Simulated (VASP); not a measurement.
# PbSe (Fm-3m) in VASP: G0W0 quasiparticle levels with PBE

Aim: the G0W0 quasiparticle levels of PbSe with PBE.

All numbers are computed with VASP 6.6.1; they aren't measurements. Logs are shortened: lines on timing, memory, paths and dates and some standing lists are left out, and cuts for length are marked.

## Step 1: The cell of the first run

It takes space group Fm-3m (No. 225, cubic). Conventional cell: a = 6.139 Å, b = 6.139 Å, c = 6.139 Å, α = 90.00°, β = 90.00°, γ = 90.00°. Within 4.0 Å of Pb (site symmetry m-3m) lie 6 Se at 3.07 Å. Se (site symmetry m-3m) has 6 Pb at 3.07 Å within 4.0 Å.

## Step 2: G0W0 quasiparticle levels, PBE

Input file POSCAR:

```
PbSe
1.0
    0.0000000000      3.0696893648      3.0696893648
    3.0696893648      0.0000000000      3.0696893648
    3.0696893648      3.0696893648      0.0000000000
Pb Se
1 1
Direct
    0.0000000000      0.0000000000      0.0000000000
    0.5000000000      0.5000000000      0.5000000000
```

Input file INCAR.step1:

```
SYSTEM = PbSe
  PREC = Accurate
  ENCUT = 500
  EDIFF = 1E-8
  ISMEAR = 0
  SIGMA = 0.01
  LREAL = .False.
  LASPH = .True.
  NELM = 80
  ALGO = Normal
  LWAVE = .True.
  LCHARG = .False.
  GGA = PE
```

Input file INCAR.step2:

```
SYSTEM = PbSe
  PREC = Accurate
  ENCUT = 500
  EDIFF = 1E-8
  ISMEAR = 0
  SIGMA = 0.01
  LREAL = .False.
  LASPH = .True.
  NELM = 1
  ALGO = Exact
  LWAVE = .True.
  LCHARG = .False.
  GGA = PE
  NBANDS = 228
  LOPTICS = .True.
  ISTART = 1
```

Input file INCAR.step3:

```
SYSTEM = PbSe
  PREC = Accurate
  ENCUT = 500
  EDIFF = 1E-8
  ISMEAR = 0
  SIGMA = 0.01
  LREAL = .False.
  LASPH = .True.
  ALGO = EVGW0
  LWAVE = .False.
  LCHARG = .False.
  GGA = PE
  NELMGW = 1
  NBANDS = 228
  ENCUTGW = 140.0
  NOMEGA = 96
  PRECFOCK = Fast
  ISTART = 1
  NBANDSGW = 19
  OMEGAMAX = 20
```

Input file KPOINTS:

```
Automatic mesh
0
Gamma
  4 4 4
  0 0 0
```

Potentials or basis: VASP PAW PBE potentials, release 64 (Pb_d_GW, Se_GW).

On the command line:

```bash
$ cat potpaw_PBE.64/Pb_d_GW/POTCAR potpaw_PBE.64/Se_GW/POTCAR > POTCAR
$ cp INCAR.step1 INCAR
$ mpirun -np 1 vasp_std > vasp.out
$ cp INCAR.step2 INCAR
$ mpirun -np 1 vasp_std > vasp.out
$ cp INCAR.step3 INCAR
$ mpirun -np 1 vasp_std > vasp.out
```

OUTCAR:

```text
SYSTEM = PbSe
   PREC = Accurate
   ENCUT = 500
   EDIFF = 1E-8
   ISMEAR = 0
   LREAL = .False.
   LASPH = .True.
   GGA = PE
   NELMGW = 1
   ENCUTGW = 140.0
   PRECFOCK = Fast
   ISTART = 1

 ion  position               nearest neighbor table
   1  0.000  0.000  0.000-
   2  0.500  0.500  0.500-

  LATTYP: Found a face centered cubic cell.
 ALAT       =     6.1393787296

  Lattice vectors:

 A1 = (   0.0000000000,   3.0696893648,   3.0696893648)
 A2 = (   3.0696893648,   0.0000000000,   3.0696893648)
 A3 = (   3.0696893648,   3.0696893648,   0.0000000000)

Analysis of symmetry for initial positions (statically):
=====================================================================
 Subroutine PRICEL returns:
 Original cell was already a primitive cell.

 Routine SETGRP: Setting up the symmetry group for a
 face centered cubic supercell.

 Subroutine GETGRP returns: Found 48 space group operations
 (whereof 48 operations were pure point group operations)
 out of a pool of 48 trial point group operations.

The static configuration has the point symmetry O_h .

Analysis of symmetry for dynamics (positions and initial velocities):
=====================================================================
 Subroutine PRICEL returns:
 Original cell was already a primitive cell.

 Routine SETGRP: Setting up the symmetry group for a
 face centered cubic supercell.

 Subroutine GETGRP returns: Found 48 space group operations
 (whereof 48 operations were pure point group operations)
 out of a pool of 48 trial point group operations.

The dynamic configuration has the point symmetry O_h .

 Subroutine INISYM returns: Found 48 space group operations
 (whereof 48 operations are pure point group operations),
 and found     1 'primitive' translations

----------------------------------------------------------------------------------------

                                     Primitive cell

  volume of cell :      57.8513

  direct lattice vectors                    reciprocal lattice vectors
     0.000000000  3.069689365  3.069689365    -0.162882931  0.162882931  0.162882931
     3.069689365  0.000000000  3.069689365     0.162882931 -0.162882931  0.162882931
     3.069689365  3.069689365  0.000000000     0.162882931  0.162882931 -0.162882931

  length of vectors
     4.341196332  4.341196332  4.341196332     0.282121512  0.282121512  0.282121512

  position of ions in fractional coordinates (direct lattice)
     0.000000000  0.000000000  0.000000000
     0.500000000  0.500000000  0.500000000

  ion indices of the primitive-cell ions
   primitive index   ion index
                 1           1
                 2           2

----------------------------------------------------------------------------------------

 KPOINTS: Automatic mesh

Automatic generation of k-mesh.
 Grid dimensions read from file:
 generate k-points for:    4    4    4

 Generating k-lattice:

  Cartesian coordinates                     Fractional coordinates (reciprocal lattice)
    -0.040720733  0.040720733  0.040720733     0.250000000  0.000000000  0.000000000
     0.040720733 -0.040720733  0.040720733     0.000000000  0.250000000  0.000000000
     0.040720733  0.040720733 -0.040720733     0.000000000  0.000000000  0.250000000

  Length of vectors
     0.070530378  0.070530378  0.070530378

  Shift w.r.t. Gamma in fractional coordinates (k-lattice)
     0.000000000  0.000000000  0.000000000

 Subroutine IBZKPT returns following result:
 ===========================================

 Found      8 irreducible k-points:

 Following reciprocal coordinates:
            Coordinates               Weight
  0.000000  0.000000  0.000000      1.000000
  0.250000  0.000000  0.000000      8.000000
  0.500000  0.000000  0.000000      4.000000
  0.250000  0.250000  0.000000      6.000000
  0.500000  0.250000  0.000000     24.000000
 -0.250000  0.250000  0.000000     12.000000
  0.500000  0.500000  0.000000      3.000000
 -0.250000  0.500000  0.250000      6.000000
   k-points           NKPTS =      8   k-points in BZ     NKDIM =     64   number of bands    NBANDS=    228
   number of dos      NEDOS =    301   number of ions     NIONS =      2
   total plane-waves  NPLWV =  32768
   dimension x,y,z NGX =    32 NGY =   32 NGZ =   32
   dimension x,y,z NGXF=    64 NGYF=   64 NGZF=   64
   ions per type =               1   1
   NGX,Y,Z   is equivalent  to a cutoff of  12.25, 12.25, 12.25 a.u.
   NGXF,Y,Z  is equivalent  to a cutoff of  24.51, 24.51, 24.51 a.u.
 SYSTEM =  PbSe
   PREC   = accura    normal or accurate (medium, high low for compatibility)
   ISTART =      1    job   : 0-new  1-cont  2-samecut
   ICHARG =      0    charge: 1-file 2-atom 10-const
   ISPIN  =      1    spin polarized calculation?
   LNONCOLLINEAR =      F non collinear calculations
   LSORBIT =      F    spin-orbit coupling
   LASPH  =      T    aspherical Exc in radial PAW
   ENCUT  =  500.0 eV  36.75 Ry    6.06 a.u.   7.92  7.92  7.92*2*pi/ulx,y,z
   NELM   =     60;   NELMIN=  2; NELMDL=  0     # of ELM steps
   EDIFF  = 0.1E-07   stopping-criterion for ELM
   LREAL  =      F    real-space projection
   EDIFFG = 0.1E-06   stopping-criterion for IOM
   NSW    =      0    number of steps for IOM
   IBRION =     -1    ionic relax: 0-MD 1-quasi-New 2-CG
   NFREE  =      0    steps in history (QN), initial steepest desc. (CG)
   ISIF   =      0    stress and relaxation
   ISYM   =      3    0-nonsym 1-usesym 2-fastsym
   POTIM  = 0.5000    time-step for ionic-motion
   TEBEG  =    0.0;   TEEND  =   0.0 temperature during run
   PSTRESS=    0.0 pullay stress
   NELECT =      22.0000    total number of electrons
   NUPDOWN=      -1.0000    fix difference up-down
   EMIN   =  10.00;   EMAX   =-10.00  energy-range for DOS
   EFERMI =   0.00;   METHOD = LEGACY
   ISMEAR =     0;   SIGMA  =   0.01  broadening in eV -4-tet -1-fermi 0-gaus
   EFERMI_NEDOS =   21; number of points for ismear=-14 and -15
   IALGO  =     38    algorithm
   IMIX   =      4    mixing-type and parameters
     AMIX     =   0.40;   BMIX     =  1.00
     AMIX_MAG =   1.60;   BMIX_MAG =  1.00
  volume/ion in A,a.u.               =      28.93       195.20
  Fermi-wavevector in a.u.,A,eV,Ry     =   1.186073  2.241352 19.140246  1.406768
  Thomas-Fermi vector in A             =   2.322253
   LORBIT       =      0    0 simple, 1 ext, 2 COOP (PROOUT), +10 PAW based schemes
   GGA     = PE    functional components
   LHFCALC =     T    Hartree Fock is set to
   PRECFOCK=fast      Normal, Fast or Accurate (Low or Medium for compatibility)
   ENCUT4O =  -1.0   cutoff for four orbital integrals eV
   NKREDX  =     1    reduce k-point grid by
   NKREDY  =     1    reduce k-point grid by
   NKREDZ  =     1    reduce k-point grid by
   AEXX    =    1.0000 exact exchange contribution
   HFSCREEN=    0.0000 screening length (either q_TF or 0.3 A-1)
   HFSCREENC=   0.0000 screening length for correlation (either q_TF or 0.3 A-1)
   ENCUTFOCK=  -1.0 apply spherical cutoff to Coloumb kernel
   IVDW    =     0    specifies the selected vdW correction
   LEPSILON=     F    determine dielectric tensor
   LRPA    =     F    only Hartree local field effects (RPA)
   LRPAFORCE           =     F    calculate RPA forces
   ENCUTGW             = 140.0    cutoff for response function in eV
   ENCUTGWSOFT         = 112.0    soft cutoff for Coulomb kernel in GW response function in eV
   ENCUTLF             =  -1.0    cutoff for local field effects
   NELMGW              =     1    number of iterations in solving QP/BSE equation
   NELMHF              =     1    number of iterations in the inner HF iteration
   NKREDLFX            =     1    NKREDLFY  =   1   NKREDLFZ  =   1
 non-spin polarized calculation
 Gauss-broadening in eV      SIGMA  =   0.01
  energy-cutoff  :      500.00
  volume of cell :       57.85
 maximum number of plane-waves:      1480
  NGX = 18; NGY = 18; NGZ = 18
   NGX = 15   NGY = 15   NGZ = 15
 maximum number of plane-waves:       229
 NGX is ok and might be reduce to    18

 QP shifts <psi_nk| G(iteration)W_0 |psi_nk>: iteration 1
 for sc-GW calculations column KS-energies equals QP-energies in previous step
 and V_xc(KS)=  KS-energies - (<T + V_ion + V_H > + <T+V_H+V_ion>^1  + <V_x>^1)

 k-point   1 :       0.0000    0.0000    0.0000
  band No.  KS-energies  QP-energies   sigma(KS)   V_xc(KS)     V^pw_x(r,r')   Z            occupation Imag(sigma)

      1    -136.3582    -158.6356     -27.9264       5.4455     -36.1643       0.6676       2.0000       0.5695
      2     -13.6724     -20.5948     -20.0456      -9.8465     -25.2306       0.6787       2.0000       0.2312
      3     -13.6724     -20.5948     -20.0456      -9.8465     -25.2306       0.6787       2.0000       0.2312
      4     -13.6724     -20.5948     -20.0456      -9.8465     -25.2306       0.6787       2.0000       0.2312
      5     -13.6682     -20.6082     -20.0762      -9.8819     -25.3224       0.6808       2.0000       0.2523
      6     -13.6682     -20.6082     -20.0762      -9.8819     -25.3224       0.6808       2.0000       0.2523
[... 11 lines left out ...]
     18      11.2989      10.9314      -6.9173      -6.4347      -1.7522       0.7615       0.0000      -0.2313
     19      11.4183      10.9103      -9.1022      -8.4182      -3.8699       0.7427       0.0000      -0.2551

 k-point   2 :       0.2500    0.0000    0.0000
  band No.  KS-energies  QP-energies   sigma(KS)   V_xc(KS)     V^pw_x(r,r')   Z            occupation Imag(sigma)

      1    -136.3581    -158.7850     -27.9264       5.4458     -36.1643       0.6720       2.0000       0.5693
      2     -13.6808     -20.6034     -20.0518      -9.8741     -25.2950       0.6802       2.0000       0.2625
      3     -13.6808     -20.6034     -20.0518      -9.8741     -25.2950       0.6802       2.0000       0.2625
      4     -13.6706     -20.6005     -20.0455      -9.8462     -25.2310       0.6794       2.0000       0.2343
      5     -13.6556     -20.6098     -20.0783      -9.8592     -25.2730       0.6805       2.0000       0.2354
      6     -13.6556     -20.6098     -20.0783      -9.8592     -25.2730       0.6805       2.0000       0.2354
[... 11 lines left out ...]
     18      14.2685      13.8127      -8.9088      -8.3127      -3.1526       0.7646       0.0000      -0.5691
     19      14.9768      14.5160     -10.1951      -9.6036      -4.2479       0.7790       0.0000      -0.6975
[... 96 lines left out ...]
      1    -136.3581    -158.8014     -27.9264       5.4456     -36.1642       0.6725       2.0000       0.5691
      2     -13.7922     -20.3150     -19.6696      -9.9457     -25.1418       0.6708       2.0000       0.3267
      3     -13.6899     -20.5667     -20.0101      -9.8389     -25.2021       0.6761       2.0000       0.2325
      4     -13.6496     -20.6226     -20.1013      -9.8865     -25.3470       0.6826       2.0000       0.2553
      5     -13.6288     -20.6329     -20.1122      -9.8588     -25.2891       0.6831       2.0000       0.2310
      6     -13.6288     -20.6329     -20.1122      -9.8588     -25.2891       0.6831       2.0000       0.2310
[... 11 lines left out ...]
     18      15.7412      15.5100      -9.5559      -9.2500      -3.5352       0.7558       0.0000      -0.5830
     19      15.7412      15.5100      -9.5559      -9.2500      -3.5352       0.7558       0.0000      -0.5830

 k-point   8 :      -0.2500    0.5000    0.2500
  band No.  KS-energies  QP-energies   sigma(KS)   V_xc(KS)     V^pw_x(r,r')   Z            occupation Imag(sigma)

      1    -136.3581    -158.6706     -27.9264       5.4453     -36.1642       0.6686       2.0000       0.5690
      2     -13.7571     -20.3744     -19.7733      -9.9319     -25.1913       0.6724       2.0000       0.3084
      3     -13.6685     -20.6178     -20.0731      -9.8865     -25.3339       0.6822       2.0000       0.2743
      4     -13.6603     -20.6070     -20.0603      -9.8486     -25.2440       0.6803       2.0000       0.2321
      5     -13.6603     -20.6070     -20.0603      -9.8486     -25.2440       0.6803       2.0000       0.2321
      6     -13.6288     -20.6446     -20.1122      -9.8588     -25.2893       0.6842       2.0000       0.2318
[... 11 lines left out ...]
     18      15.7162      15.3639     -10.2625      -9.8260      -4.3494       0.8071       0.0000      -0.6787
     19      15.7584      15.5815      -9.5374      -9.2971      -3.5272       0.7363       0.0000      -0.5658
```

Run time: 9.5 min. Hardware: 1 thread of Intel Xeon 8259CL, shared host; peak memory 0.71 GiB.

Results:

```
Quasiparticle gap                                   : 0.65 eV
Least direct quasiparticle gap                      : 0.65 eV
Band gap of the starting levels on the mesh         : 0.32 eV
Least direct gap of the starting levels on the mesh : 0.32 eV
```

Caveat: the k points lie up to 0.44 Å⁻¹ apart; bands, screening cutoff and mesh are small and nothing is extrapolated, so the quasiparticle values aren't converged; spin-orbit coupling is left out, which moves the levels of the heavy elements.
